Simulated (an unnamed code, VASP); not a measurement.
Two plane-wave programs on CoPdO2

INCAR

```
PREC = Accurate ; ENCUT = 600
EDIFF = 1E-6 ; ISMEAR = 0
SIGMA = 0.05 ; LREAL = F
LASPH = T ; NELM = 200
ALGO = Normal ; ISIF = 2
LWAVE = F ; LCHARG = F
ISPIN = 2 ; MAGMOM = -0.01 -0.05 0 0
LORBIT = 11 ; LMAXMIX = 4
LDAU = T ; LDAUTYPE = 2
LDAUL = 2 2 -1 ; LDAUU = 1 1 0
LDAUJ = 0 0 0 ; LDAUPRINT = 1
NBANDS = 28 ; GGA_COMPAT = F
```

File KPOINTS:

```
Automatic mesh
0
Gamma
  8 8 8
```

File POSCAR:

```
CoPdO2
1.0
    1.4224998100      0.8212806500      5.9600012600
   -1.4224998100      0.8212806500      5.9600012600
    0.0000000000     -1.6425613000      5.9600012600
Co Pd O
1 1 2
Direct
    0.5000000000      0.5000000000      0.5000000000
    0.0000000000      0.0000000000      0.0000000000
    0.1121500000      0.1121500000      0.1121500000
    0.8878500000      0.8878500000      0.8878500000
```

Input for the unnamed code:

```yaml
crystal:
  lattice:
    - [1.42249981, 0.82128065, 5.96000126]
    - [-1.42249981, 0.82128065, 5.96000126]
    - [0.0, -1.6425613, 5.96000126]
  atoms:
    - { symbol: Co, position: [0.5, 0.5, 0.5], spin: 3.0 }
    - { symbol: Pd, position: [0.0, 0.0, 0.0], spin: -2.0 }
    - { symbol: O, position: [0.11215, 0.11215, 0.11215] }
    - { symbol: O, position: [0.88785, 0.88785, 0.88785] }
basis:
  ecutwfc: 420
  ecutrho_ratio: 4
kpoints:
  mp_grid: { grid: [8, 8, 8] }
hamiltonian:
  xc: lda
  hubbard:
    sites:
      - { site: 0, l: d, u_eff: 1.0, starting_ns: [{ spin: up, occupation_matrix: s0up }, { spin: down, occupation_matrix: s0down }] }
      - { site: 1, l: d, u_eff: 1.0, starting_ns: [{ spin: up, occupation_matrix: s1up }, { spin: down, occupation_matrix: s1down }] }
    occupation_matrices:
      s0up:
        matrix:
          - [0.97, 0.0, 0.0, 0.0, 0.0]
          - [0.0, 0.97, 0.0, 0.0, 0.0]
          - [0.0, 0.0, 0.97, 0.0, 0.0]
          - [0.0, 0.0, 0.0, 0.97, 0.0]
          - [0.0, 0.0, 0.0, 0.0, 0.97]
      s0down:
        matrix:
          - [0.97, 0.0, 0.0, 0.0, 0.0]
          - [0.0, 0.34063, 0.0, 0.0, -0.44922]
          - [0.0, 0.0, 0.02, 0.0, 0.0]
          - [0.0, 0.0, 0.0, 0.02, 0.0]
          - [0.0, -0.44922, 0.0, 0.0, 0.64937]
      s1up:
        matrix:
          - [0.02, 0.0, 0.0, 0.0, 0.0]
          - [0.0, 0.97, 0.0, 0.0, 0.0]
          - [0.0, 0.0, 0.71116, 0.42296, 0.0]
          - [0.0, 0.0, 0.42296, 0.27884, 0.0]
          - [0.0, 0.0, 0.0, 0.0, 0.97]
      s1down:
        matrix:
          - [0.97, 0.0, 0.0, 0.0, 0.0]
          - [0.0, 0.97, 0.0, 0.0, 0.0]
          - [0.0, 0.0, 0.97, 0.0, 0.0]
          - [0.0, 0.0, 0.0, 0.97, 0.0]
          - [0.0, 0.0, 0.0, 0.0, 0.97]
    ns_hold: { iters: 8 }
scf:
  occupations: { method: gaussian, width: 0.05 }
  lower_state_search: "off"
  max_iter: 150
output:
  forces: true
  stress: true
  eigenvalues: true
  populations: true
  hubbard: { sites: [{ site: 0, l: d }, { site: 1, l: d }] }
  write_density: true
  write_potential: true
  elf: true
  volumetric_format: npy
magnetization:
  spin_polarized: true
```

Alike in both runs: task single point; functional LDA; k mesh 8 × 8 × 8; occupations gaussian, width 0.05 eV; collinear spin; Hubbard terms Co d U = 1.0 eV, Pd d U = 1.0 eV.

```csv
,VASP,unnamed code
version,VASP 6.6.1,unnamed code
potentials or method,"VASP PAW LDA potentials, release 64 (Co, Pd, O)","scalar-relativistic, plane waves, PAW"
plane-wave cutoff (eV),600,420
valence electrons in the cell,31,47
```

VASP gave:

```
gap on the k mesh at the Fermi level (eV)                     : none
pressure (GPa)                                                : -16.4
traceless stress, the component that is largest in VASP (GPa) : -3.96
rms of the force components (eV/Å)                            : 0.128
net moment per atom (μB)                                      : 0.02
size of the moment on the site where the two differ most (μB) : 0.07
```

Question: Estimate the unnamed code's values.

Answer: gap on the k mesh at the Fermi level (eV): none; pressure (GPa): -15.3; traceless stress, the component that is largest in VASP (GPa): -3.52; rms of the force components (eV/Å): 0.175; net moment per atom (μB): 0.02; size of the moment on the site where the two differ most (μB): 0.04.

LDA's correlation is that of Perdew and Zunger in VASP and of Perdew and Wang (1992) in the unnamed code. Site moments also hang on the region over which each program counts them. The programs project onto different local orbitals, so the same U acts differently, and such runs can settle in different states. Atom by atom the forces differ by 0.047 eV/Å (rms over components). A gap of «none» marks a metal or a gap that the smearing closes. VASP's potentials hold 31 valence electrons a cell and the unnamed code's 47, so a difference there can come from the potentials and not from the codes. The unnamed code's warnings: filled band counts differ across k points, seeded moment not kept, specified occupation not kept, symmetry narrowed by occupation matrices.

How long it took:

- unnamed code: 24 s of wall time on 2 threads of an Intel Xeon 6975P-C (Granite Rapids), started by `dft run input.yaml --threads 2 --pin off --max-ram 3072MiB --backend cpu --events-out ev --progress --plain --runs-dir out`.

Each time is that of a single run on a shared host, so it is rough. A run may also have computed things that aren't shown. The unnamed code was a development build. These times show the scale of the cost.
